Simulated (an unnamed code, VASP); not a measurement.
Si4PI in VASP and in the unnamed code

```
Si P I
1.0
     3.49010    0.00000    0.00000
     0.00000    3.49010    0.00000
     0.00000    0.00000   10.18121
Si P I
4 1 1
Direct
  0.50000 0.00000 0.80792
  0.00000 0.50000 0.19208
  0.50000 0.00000 0.19208
  0.00000 0.50000 0.80792
  0.00000 0.00000 0.00000
  0.50000 0.50000 0.50000
```

Change from the starting cell: species swapped into the Na4TeSe type (P4/mmm, No. 123).

Alike in both runs: functional PBE; k mesh 6 × 6 × 2; occupations gaussian, width 0.1 eV; no spin polarisation.

The unnamed code relaxed the structure, and its values are those at the end. VASP's run is a single point on that final structure, the one shown.

```csv
,VASP,unnamed code
version,VASP 6.6.1,unnamed code
potentials or method,"VASP PAW PBE potentials, release 64 (Si, P, I)","scalar-relativistic, plane waves, PAW"
plane-wave cutoff (eV),520,420
valence electrons in the cell,28,38
```

```tsv
	VASP	unnamed code	unnamed code less VASP
gap on the k mesh at the Fermi level (eV)	none	none	-
pressure (GPa)	0.0	0.1	+0.05
rms of the force components (eV/Å)	0.008	0.010	+0.0017
```

A gap of «none» marks a metal or a gap that the smearing closes. With one functional, cell and mesh, what is left measures potentials, basis and numerics. VASP's potentials hold 28 valence electrons a cell and the unnamed code's 38, so a difference there can come from the potentials and not from the codes.

Spin-orbit coupling is off throughout.

Cost of the runs:

- unnamed code: 36 s of wall time on 1 thread of an Arm Neoverse N1, started by `dft run input.yaml --threads 1 --pin off --max-ram 2560MiB --backend cpu --events-out ev --progress --plain --runs-dir out`.

Each run was timed once on a shared host, so it is rough. The unnamed code's time covers its whole relaxation, of 4 steps. The unnamed code was a development build.
